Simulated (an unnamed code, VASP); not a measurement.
## Two plane-wave programs on Cu3N

```
Cu N
1.0
     3.78937    0.00000    0.00000
     0.00000    3.78937    0.00000
     0.00000    0.00000    3.78937
Cu N
3 1
Direct
  0.50000 0.00000 0.00000
  0.00000 0.50000 0.00000
  0.00000 0.00000 0.50000
  0.00000 0.00000 0.00000
```

Alike in both runs: task single point; functional PBE; k mesh 4 × 4 × 4; occupations gaussian, width 0.001 eV; no spin polarisation.

```csv
,VASP,unnamed code
version,VASP 6.6.1,unnamed code
potentials or method,"VASP PAW PBE potentials, release 64 (Cu, N)",plane waves
plane-wave cutoff (eV),600,420
valence electrons in the cell,38,62
```

The unnamed code gave:

| Quantity | Value |
| --- | --- |
| gap on the k mesh at the Fermi level (eV) | 0.09 |
| pressure (GPa) | 4.5 |

Question: Estimate VASP's values.

Answer: gap on the k mesh at the Fermi level (eV): 0.12; pressure (GPa): 5.3.

The functional is the same, so the differences come from potentials, cutoffs and numerics. VASP's potentials hold 38 valence electrons a cell and the unnamed code's 62, so a difference there can come from the potentials and not from the codes.

How long it took:

- unnamed code: 1.1 s of wall time on 4 threads of an Arm Neoverse V1, started by `dft run input.yaml --threads 4 --pin off --max-ram 3686MiB --backend cpu --events-out ev --progress --plain --runs-dir out`.

Each run was timed once on a host shared with other jobs, which can slow it. A run may also have computed things that aren't shown. The unnamed code was a development build. These times show the scale of the cost.
